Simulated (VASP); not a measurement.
# Cu (I4/mmm) in VASP: further runs

The runs below take Cu through single point, with r2SCAN.

Program: VASP 6.6.1. These are calculated values, not measurements. Logs are shortened: lines on timing, memory, paths and dates and some standing lists are left out, and cuts for length are marked.

## Step 1: The cell of the first run

It takes space group I4/mmm (No. 139, tetragonal). The conventional cell has a = 2.886 Å, b = 2.886 Å, c = 2.821 Å, α = 90.00°, β = 90.00°, γ = 90.00°. Within 3.3 Å of Cu (site symmetry 4/mmm) lie 14 Cu at 2.48 to 2.89 Å.

## Step 2: Single point, r2SCAN (strain +0.000 along x and y, +0.025 along z)

File POSCAR:

```
Cu
1.0
   -1.4427933200      1.4427933200      1.4104834862
    1.4427933200     -1.4427933200      1.4104834862
    1.4427933200      1.4427933200     -1.4104834862
Cu
1
Direct
    0.0000000000      0.0000000000      0.0000000000
```

File INCAR.step1:

```
SYSTEM = Cu
PREC     = Accurate       ! precision mode
ENCUT    = 520            ! plane-wave cutoff, eV
ISMEAR   = 0              ! smearing method
SIGMA    = 0.15           ! smearing width, eV
LREAL    = .False.        ! projectors in reciprocal space
LASPH    = .True.         ! aspherical terms in the spheres
NELM     = 80             ! most SCF steps
NBANDS   = 12             ! bands
GGA      = PE             ! functional
ALGO     = Normal         ! electronic algorithm
EDIFF    = 1E-4           ! SCF threshold, eV
LWAVE    = .True.         ! write WAVECAR
LCHARG   = .False.        ! write CHGCAR
```

File INCAR.step2:

```
SYSTEM = Cu
PREC     = Accurate       ! precision mode
ENCUT    = 520            ! plane-wave cutoff, eV
EDIFF    = 1E-6           ! SCF threshold, eV
ISMEAR   = 0              ! smearing method
SIGMA    = 0.15           ! smearing width, eV
LREAL    = .False.        ! projectors in reciprocal space
LASPH    = .True.         ! aspherical terms in the spheres
NELM     = 80             ! most SCF steps
ALGO     = Normal         ! electronic algorithm
ISIF     = 2              ! what is computed and relaxed
LWAVE    = .False.        ! write WAVECAR
LCHARG   = .False.        ! write CHGCAR
METAGGA  = R2SCAN         ! meta-GGA
LMIXTAU  = .True.       
NBANDS   = 12             ! bands
ISTART   = 1
```

File KPOINTS:

```
Automatic mesh
0
Gamma
  24 24 24
  0 0 0
```

Potentials or basis: VASP PAW PBE potentials, release 64 (Cu).

Launch:

```sh
cat potpaw_PBE.64/Cu/POTCAR > POTCAR
cp INCAR.step1 INCAR
mpirun -np 1 vasp_std > vasp.out
cp INCAR.step2 INCAR
mpirun -np 1 vasp_std > vasp.out
```

OUTCAR:

```text
SYSTEM = Cu
   PREC = Accurate
   ENCUT = 520
   EDIFF = 1E-6
   ISMEAR = 0
   LREAL = .False.
   LASPH = .True.
   NELM = 80
   ISIF = 2
   METAGGA = R2SCAN
   ISTART = 1

 ion  position               nearest neighbor table
   1  0.000  0.000  0.000-

  LATTYP: Found a body centered tetragonal cell.
 ALAT       =     2.8855866400
 C/A-ratio  =     0.9776060553

  Lattice vectors:

 A1 = (  -1.4427933200,   1.4427933200,   1.4104834862)
 A2 = (   1.4427933200,  -1.4427933200,   1.4104834862)
 A3 = (   1.4427933200,   1.4427933200,  -1.4104834862)

Analysis of symmetry for initial positions (statically):
=====================================================================
 Subroutine PRICEL returns:
 Original cell was already a primitive cell.

 Routine SETGRP: Setting up the symmetry group for a
 body centered tetragonal supercell.

 Subroutine GETGRP returns: Found 16 space group operations
 (whereof 16 operations were pure point group operations)
 out of a pool of 16 trial point group operations.

The static configuration has the point symmetry D_4h.

Analysis of symmetry for dynamics (positions and initial velocities):
=====================================================================
 Subroutine PRICEL returns:
 Original cell was already a primitive cell.

 Routine SETGRP: Setting up the symmetry group for a
 body centered tetragonal supercell.

 Subroutine GETGRP returns: Found 16 space group operations
 (whereof 16 operations were pure point group operations)
 out of a pool of 16 trial point group operations.

The dynamic configuration has the point symmetry D_4h.

 Subroutine INISYM returns: Found 16 space group operations
 (whereof 16 operations are pure point group operations),
 and found     1 'primitive' translations

----------------------------------------------------------------------------------------

                                     Primitive cell

  volume of cell :      11.7445

  direct lattice vectors                    reciprocal lattice vectors
    -1.442793320  1.442793320  1.410483486     0.000000000  0.346549983  0.354488376
     1.442793320 -1.442793320  1.410483486     0.346549983  0.000000000  0.354488376
     1.442793320  1.442793320 -1.410483486     0.346549983  0.346549983  0.000000000

  length of vectors
     2.480477533  2.480477533  2.480477533     0.495740758  0.495740758  0.490095685

  position of ions in fractional coordinates (direct lattice)
     0.000000000  0.000000000  0.000000000

[... 76 lines left out ...]
   LREAL  =      F    real-space projection
   EDIFFG = 0.1E-04   stopping-criterion for IOM
   NSW    =      0    number of steps for IOM
   IBRION =     -1    ionic relax: 0-MD 1-quasi-New 2-CG
   NFREE  =      0    steps in history (QN), initial steepest desc. (CG)
   ISIF   =      2    stress and relaxation
   ISYM   =      2    0-nonsym 1-usesym 2-fastsym
   POTIM  = 0.5000    time-step for ionic-motion
   TEBEG  =    0.0;   TEEND  =   0.0 temperature during run
   PSTRESS=    0.0 pullay stress
   NELECT =      11.0000    total number of electrons
   NUPDOWN=      -1.0000    fix difference up-down
   EMIN   =  10.00;   EMAX   =-10.00  energy-range for DOS
   EFERMI =   0.00;   METHOD = LEGACY
   ISMEAR =     0;   SIGMA  =   0.15  broadening in eV -4-tet -1-fermi 0-gaus
   EFERMI_NEDOS =   21; number of points for ismear=-14 and -15
   IALGO  =     38    algorithm
   IMIX   =      4    mixing-type and parameters
     AMIX     =   0.40;   BMIX     =  1.00
     AMIX_MAG =   1.60;   BMIX_MAG =  1.00
  volume/ion in A,a.u.               =      11.74        79.26
  Fermi-wavevector in a.u.,A,eV,Ry     =   1.601746  3.026861 34.906974  2.565590
  Thomas-Fermi vector in A             =   2.698676
   LORBIT       =      0    0 simple, 1 ext, 2 COOP (PROOUT), +10 PAW based schemes
   METAGGA = R2SCAN    functional components
   LHFCALC =     F    Hartree Fock is set to
   AEXX    =    0.0000 exact exchange contribution
   IVDW    =     0    specifies the selected vdW correction
   LEPSILON=     F    determine dielectric tensor
   LRPA    =     F    only Hartree local field effects (RPA)
 non-spin polarized calculation
 Gauss-broadening in eV      SIGMA  =   0.15
  energy-cutoff  :      520.00
  volume of cell :       11.74
 maximum number of plane-waves:       333
   NGX =  9   NGY =  9   NGZ =  9

 number of electron      10.9999980 magnetization

 Free energy of the ion-electron system (eV)
  ---------------------------------------------------
  ext. energy  EPLUGINS =         0.00000000
  ---------------------------------------------------
  free energy    TOTEN  =       -10.79009315 eV

  energy without entropy =      -10.78553553  energy(sigma->0) =      -10.78781434

 E-fermi :   7.4609     XC(G=0): -13.7872

 val. band max:        7.4599244361   @ k =   0.5000   0.1250   0.0417
 cond. band min:       7.4682042861   @ k =   0.5000   0.2500   0.0833
 fundamental gap:      0.0082798500
 Fermi energy:         7.4608682960

 k-point     1 :       0.0000    0.0000    0.0000
  band No.  band energies     occupation
      1      -2.2431      2.00000
      2       4.1751      2.00000
      3       4.2631      2.00000
      4       4.2633      2.00000
      5       5.2011      2.00000
      6       5.2923      2.00000
      7      33.3562      0.00000
      8      33.3563      0.00000
      9      33.9359      0.00000
     10      37.2739      0.00000
     11      37.2740      0.00000
     12      37.4858      0.00000
[... 331 lines left out ...]
 k-point    24 :       0.4583    0.0417    0.0000
  band No.  band energies     occupation
      1       2.2712      2.00000
      2       3.4681      2.00000
      3       5.2115      2.00000
      4       5.3416      2.00000
      5       5.8596      2.00000
      6       7.0643      1.99982
      7      12.3191      0.00000
      8      24.8985      0.00000
      9      25.6853      0.00000
     10      30.0062      0.00000
     11      33.0827      0.00000
     12      42.2971      0.00000

 [... further k-points ...]
[... 5 lines left out ...]
  --------------------------------------------------------------------------------------
  -------------------------------------------------------------------------------------
  Total       -0.2009076     -0.2009076     -0.2095807      0.0000000      0.0000000      0.0000000
  in kB      -27.4075834    -27.4075834    -28.5907616      0.0000000      0.0000000      0.0000000
  external PRESSURE =     -27.8019762 kB  Pullay stress =       0.0000000 kB

 VOLUME and BASIS-vectors are now :
 -----------------------------------------------------------------------------
  energy-cutoff  :      520.00
  volume of cell :       11.74
      direct lattice vectors                 reciprocal lattice vectors
    -1.442793320  1.442793320  1.410483486     0.000000000  0.346549983  0.354488376
     1.442793320 -1.442793320  1.410483486     0.346549983  0.000000000  0.354488376
     1.442793320  1.442793320 -1.410483486     0.346549983  0.346549983  0.000000000

 POSITION                                       TOTAL-FORCE (eV/Angst)
 -----------------------------------------------------------------------------------
      0.00000      0.00000      0.00000         0.000000      0.000000      0.000000
 -----------------------------------------------------------------------------------
    total drift:                                0.000000     -0.000000      0.000000

  FREE ENERGIE OF THE ION-ELECTRON SYSTEM (eV)
  ---------------------------------------------------
  free  energy   TOTEN  =       -10.7900931473 eV

  energy  without entropy=      -10.7855355301  energy(sigma->0) =      -10.78781434
```

OSZICAR.step1:

```text
N       E                     dE             d eps       ncg     rms          rms(c)
DAV:   1     0.427717880104E+02    0.42772E+02   -0.54061E+03 28472   0.154E+03
DAV:   2    -0.321769583034E+01   -0.45989E+02   -0.42476E+02 26372   0.204E+02
DAV:   3    -0.458165526702E+01   -0.13640E+01   -0.13557E+01 29456   0.401E+01
DAV:   4    -0.459007131166E+01   -0.84160E-02   -0.84149E-02 28760   0.281E+00
DAV:   5    -0.459015003612E+01   -0.78724E-04   -0.78723E-04 29536   0.277E-01    0.759E+00
DAV:   6    -0.405181634248E+01    0.53833E+00   -0.13786E+01 29704   0.709E+01    0.383E+00
DAV:   7    -0.370337445130E+01    0.34844E+00   -0.21918E+00 29948   0.282E+01    0.641E-01
DAV:   8    -0.369060676923E+01    0.12768E-01   -0.57466E-03 33008   0.740E-01    0.224E-01
DAV:   9    -0.368970483839E+01    0.90193E-03   -0.54475E-03 28736   0.127E+00    0.300E-02
DAV:  10    -0.368970692857E+01   -0.20902E-05   -0.30632E-05 17992   0.103E-01
   1 F= -.36897069E+01 E0= -.36873819E+01  d E =-.465010E-02
```

Run time: 11 min. Hardware: 1 thread of Intel Xeon 8259CL, shared host; peak memory 0.22 GiB.

What came out:

```
Free energy            : -10.7901 eV
Pressure               : -2.8 GPa
Band gap on the k mesh : zero (an odd number of electrons rules out a gap without spin polarisation)
```

Stress tensor (GPa, compression positive):
```
-2.74  0.00  0.00
 0.00 -2.74  0.00
 0.00  0.00 -2.86
```

Levels at points of the mesh, in eV from the Fermi level:
| k point | band 2 | band 3 | band 4 | band 5 | band 6 | band 7 | band 8 | band 9 | band 10 | band 11 |
| --- | --- | --- | --- | --- | --- | --- | --- | --- | --- | --- |
| (0.00, 0.00, 0.00) | -3.29 | -3.20 | -3.20 | -2.26 | -2.17 | 25.90 | 25.90 | 26.48 | 29.81 | 29.81 |
| (0.50, 0.00, 0.00) | -4.00 | -2.23 | -2.07 | -1.44 | -0.56 | 4.71 | 18.12 | 18.32 | 22.02 | 25.16 |
| (0.50, 0.50, 0.00) | -3.89 | -2.31 | -2.13 | -1.46 | -0.74 | 4.45 | 18.72 | 19.01 | 22.60 | 25.70 |
| (0.50, 0.50, 0.50) | -4.83 | -1.63 | -1.63 | -1.60 | 8.39 | 8.39 | 9.29 | 13.78 | 14.18 | 16.97 |

Caveat: the cell differs from its parent crystal (strain +0.000 along x and y, +0.025 along z); the PAW data sets were made with another functional, which shifts forces and pressure a little.

(Continued in part 2 of 2.)
